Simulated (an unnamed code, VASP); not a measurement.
Li in VASP and in the unnamed code

```
CELL_PARAMETERS angstrom
0.00000 2.09190 2.31210
2.09190 0.00000 2.31210
2.09190 2.09190 0.00000
ATOMIC_POSITIONS crystal
Li 0.00000 0.00000 0.00000
```

Change from the starting cell: strain -0.050 along x and y, +0.050 along z, atoms carried along.

Alike in both runs: task single point; functional r2SCAN; k mesh 18 × 18 × 18; occupations gaussian, width 0.15 eV; no spin polarisation.

|  | VASP | unnamed code |
| --- | --- | --- |
| version | VASP 6.6.1 | unnamed code |
| potentials or method | VASP PAW PBE potentials, release 64 (Li_sv) | scalar-relativistic, plane waves, PAW |
| plane-wave cutoff (eV) | 830 | 500 |
| valence electrons in the cell | 3 | 3 |

VASP gave:

| Quantity | Value |
| --- | --- |
| gap on the k mesh at the Fermi level (eV) | none |
| pressure (GPa) | 0.2 |
| traceless stress, the component that is largest in VASP (GPa) | -0.48 |

Task: Which values does the unnamed code return?

Result: gap on the k mesh at the Fermi level (eV): none; pressure (GPa): 0.5; traceless stress, the component that is largest in VASP (GPa): -0.57.

VASP's potentials were made for PBE, not for r2SCAN. A gap of «none» marks a metal or a gap that the smearing closes. The functional is the same, so the differences come from potentials, cutoffs and numerics.
